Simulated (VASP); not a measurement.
# LaF2 (P1) in VASP: single point with PBE

Aim: the single point of LaF2 with PBE.

Everything below comes from runs of VASP 6.6.1. Logs are shortened: lines on timing, memory, paths and dates and some standing lists are left out, and cuts for length are marked.

### 1 The cell of the first run

The typed cell holds 3 atoms: a = 3.660 Å, b = 3.685 Å, c = 5.524 Å, α = 91.47°, β = 89.07°, γ = 119.56°.

### 2 Single point, PBE (atoms moved at random and the cell strained at random)

File INCAR:

```
SYSTEM = LaF2
ALGO = Normal
EDIFF = 1E-6
ENCUT = 520
GGA = PE
ISIF = 2
ISMEAR = 0
LASPH = .TRUE.
LCHARG = .FALSE.
LREAL = .FALSE.
LWAVE = .FALSE.
NBANDS = 20
NELM = 60
PREC = Accurate
SIGMA = 0.05
```

File KPOINTS:

```
k-points
0
G
  10 10 6
  0 0 0
```

File POSCAR:

```
LaF2
1.0
    3.6600734977      0.0072722837      0.0293695826
   -1.8237387664      3.2011570104     -0.0467192550
    0.0450649451     -0.0567581064      5.5234390094
La F
1 2
Direct
   -0.0251572053      0.0321052238      0.0272065354
    0.3359470510      0.6463350585      0.2229697775
    0.6892101544      0.3215597176      0.7498236871
```

Potentials or basis: VASP PAW PBE potentials, release 64 (La, F).

On the command line:

```
> cat potpaw_PBE.64/La/POTCAR potpaw_PBE.64/F/POTCAR > POTCAR
> mpirun -np 1 vasp_std > vasp.out
```

OUTCAR:

```text
SYSTEM = LaF2
   EDIFF = 1E-6
   ENCUT = 520
   GGA = PE
   ISIF = 2
   ISMEAR = 0
   LASPH = .TRUE.
   LREAL = .FALSE.
   NELM = 60
   PREC = Accurate

 ion  position               nearest neighbor table
   1  0.975  0.032  0.027-   2 2.24   2 2.32   3 2.41   2 2.63   3 2.73   3 2.74
   2  0.336  0.646  0.223-   1 2.24   1 2.32   1 2.63
   3  0.689  0.322  0.750-   1 2.41   1 2.73   1 2.74

  LATTYP: Found a triclinic cell.
 ALAT       =     3.6845097343
 B/A-ratio  =     1.0033398634
 C/A-ratio  =     1.4992264496
 COS(alpha) =     0.0095578538
 COS(beta)  =     0.0256439539
 COS(gamma) =     0.5082244848

  Lattice vectors:

 A1 = (  -1.8237387664,   3.2011570104,  -0.0467192550)
 A2 = (   1.8363347313,   3.2084292941,  -0.0173496724)
 A3 = (  -0.0450649451,   0.0567581064,  -5.5234390094)

Analysis of symmetry for initial positions (statically):
=====================================================================
 Subroutine PRICEL returns:
 Original cell was already a primitive cell.

 Routine SETGRP: Setting up the symmetry group for a
 triclinic supercell.

 Subroutine GETGRP returns: Found  1 space group operations
 (whereof  1 operations were pure point group operations)
 out of a pool of  2 trial point group operations.

The static configuration has the point symmetry C_1 .

Analysis of symmetry for dynamics (positions and initial velocities):
=====================================================================
 Subroutine PRICEL returns:
 Original cell was already a primitive cell.

 Routine SETGRP: Setting up the symmetry group for a
 triclinic supercell.

 Subroutine GETGRP returns: Found  1 space group operations
 (whereof  1 operations were pure point group operations)
 out of a pool of  2 trial point group operations.

The dynamic configuration has the point symmetry C_1 .

 Subroutine INISYM returns: Found  1 space group operations
 (whereof  1 operations are pure point group operations),
 and found     1 'primitive' translations

----------------------------------------------------------------------------------------

                                     Primitive cell

  volume of cell :      64.7775

  direct lattice vectors                    reciprocal lattice vectors
     3.660073498  0.007272284  0.029369583     0.272914691  0.155473696 -0.000629045
    -1.823738766  3.201157010 -0.046719255    -0.000645825  0.312065995  0.003212017
[... 85 lines left out ...]
   ENCUT  =  520.0 eV  38.22 Ry    6.18 a.u.   6.81  6.85 10.27*2*pi/ulx,y,z
   NELM   =     60;   NELMIN=  2; NELMDL= -5     # of ELM steps
   EDIFF  = 0.1E-05   stopping-criterion for ELM
   LREAL  =      F    real-space projection
   EDIFFG = 0.1E-04   stopping-criterion for IOM
   NSW    =      0    number of steps for IOM
   IBRION =     -1    ionic relax: 0-MD 1-quasi-New 2-CG
   NFREE  =      0    steps in history (QN), initial steepest desc. (CG)
   ISIF   =      2    stress and relaxation
   ISYM   =      2    0-nonsym 1-usesym 2-fastsym
   POTIM  = 0.5000    time-step for ionic-motion
   TEBEG  =    0.0;   TEEND  =   0.0 temperature during run
   PSTRESS=    0.0 pullay stress
   NELECT =      25.0000    total number of electrons
   NUPDOWN=      -1.0000    fix difference up-down
   EMIN   =  10.00;   EMAX   =-10.00  energy-range for DOS
   EFERMI =   0.00;   METHOD = LEGACY
   ISMEAR =     0;   SIGMA  =   0.05  broadening in eV -4-tet -1-fermi 0-gaus
   EFERMI_NEDOS =   21; number of points for ismear=-14 and -15
   IALGO  =     38    algorithm
   IMIX   =      4    mixing-type and parameters
     AMIX     =   0.40;   BMIX     =  1.00
     AMIX_MAG =   1.60;   BMIX_MAG =  1.00
  volume/ion in A,a.u.               =      21.59       145.71
  Fermi-wavevector in a.u.,A,eV,Ry     =   1.191919  2.252400 19.329395  1.420670
  Thomas-Fermi vector in A             =   2.327969
   LORBIT       =      0    0 simple, 1 ext, 2 COOP (PROOUT), +10 PAW based schemes
   GGA     = PE    functional components
   LHFCALC =     F    Hartree Fock is set to
   AEXX    =    0.0000 exact exchange contribution
   IVDW    =     0    specifies the selected vdW correction
   LEPSILON=     F    determine dielectric tensor
   LRPA    =     F    only Hartree local field effects (RPA)
 non-spin polarized calculation
 Gauss-broadening in eV      SIGMA  =   0.05
  energy-cutoff  :      520.00
  volume of cell :       64.78
 maximum number of plane-waves:      1758
   NGX = 13   NGY = 13   NGZ = 21

 number of electron      25.0000001 magnetization

 Free energy of the ion-electron system (eV)
  ---------------------------------------------------
  ext. energy  EPLUGINS =         0.00000000
  ---------------------------------------------------
  free energy    TOTEN  =       -17.87914086 eV

  energy without entropy =      -17.87445262  energy(sigma->0) =      -17.87679674

 E-fermi :   5.8924     XC(G=0):  -8.3633

 val. band max:        5.8908995677   @ k =   0.3000   0.2000   0.3333
 cond. band min:       5.8983400592   @ k =   0.2000   0.5000   0.3333
 fundamental gap:      0.0074404915
 Fermi energy:         5.8924256573

 k-point     1 :       0.0000    0.0000    0.0000
  band No.  band energies     occupation
      1     -28.2245      2.00000
      2     -20.7855      2.00000
      3     -19.2039      2.00000
      4     -11.5277      2.00000
      5     -11.3553      2.00000
      6     -11.1553      2.00000
[... 541 lines left out ...]
     19       7.3423      0.00000
     20       7.4889      0.00000

 [... further k-points ...]

------------------------ aborting loop because EDIFF is reached ----------------------------------------

  FORCE on cell =-STRESS in cart. coord.  units (eV):
  Direction    XX          YY          ZZ          XY          YZ          ZX
  --------------------------------------------------------------------------------------
  -------------------------------------------------------------------------------------
  Total        0.9448603      2.6164513      0.4899523      0.7342678      0.2515569      0.0679380
  in kB       23.3697296     64.7140758     12.1182490     18.1610332      6.2218897      1.6803475
  external PRESSURE =      33.4006848 kB  Pullay stress =       0.0000000 kB

 VOLUME and BASIS-vectors are now :
 -----------------------------------------------------------------------------
  energy-cutoff  :      520.00
  volume of cell :       64.78
      direct lattice vectors                 reciprocal lattice vectors
     3.660073498  0.007272284  0.029369583     0.272914691  0.155473696 -0.000629045
    -1.823738766  3.201157010 -0.046719255    -0.000645825  0.312065995  0.003212017
     0.045064945 -0.056758106  5.523439009    -0.001456622  0.001812873  0.181077140

 POSITION                                       TOTAL-FORCE (eV/Angst)
 -----------------------------------------------------------------------------------
      3.51067      0.10832      0.17740         0.811163     -0.820693     -1.587619
      0.06089      2.05881      1.21123        -0.460676      0.598133      1.215688
      1.96991      0.99182      4.14682        -0.350487      0.222560      0.371931
 -----------------------------------------------------------------------------------
    total drift:                               -0.000863     -0.000251      0.000257

  FREE ENERGIE OF THE ION-ELECTRON SYSTEM (eV)
  ---------------------------------------------------
  free  energy   TOTEN  =       -17.8791408648 eV

  energy  without entropy=      -17.8744526186  energy(sigma->0) =      -17.87679674
```

stdout:

```text
POSCAR found type information on POSCAR LaF
 POSCAR found :  2 types and       3 ions
 scaLAPACK will be used
 LDA part: xc-table for (Slater+PW92), standard interpolation
 POSCAR, INCAR and KPOINTS ok, starting setup
 FFT: planning ... GRIDC
 FFT: planning ... GRID_SOFT
 FFT: planning ... GRID
 WAVECAR not read
 entering main loop
```

Run time: 5.2 min. Hardware: 1 thread of Intel Xeon 8259CL, shared host; peak memory 0.51 GiB.

What came out:

```yaml
Free_energy: -17.8791 eV
Pressure: 3.3 GPa
Largest_force: 1.963 eV/Å
Band_gap_on_the_k_mesh: zero (an odd number of electrons rules out a gap without spin polarisation)
```

Forces on the atoms (eV/Å):
```
La   0.811 -0.821 -1.588
F   -0.461  0.598  1.216
F   -0.350  0.223  0.372
```

Caveat: the cell differs from its parent crystal (atoms moved at random and the cell strained at random); the stress differs along the axes, from 1 to 6 GPa; spin-orbit coupling is left out, which moves the levels of the heavy elements; an odd number of electrons without spin polarisation forces a metal; a magnetic or distorted state may lie lower.
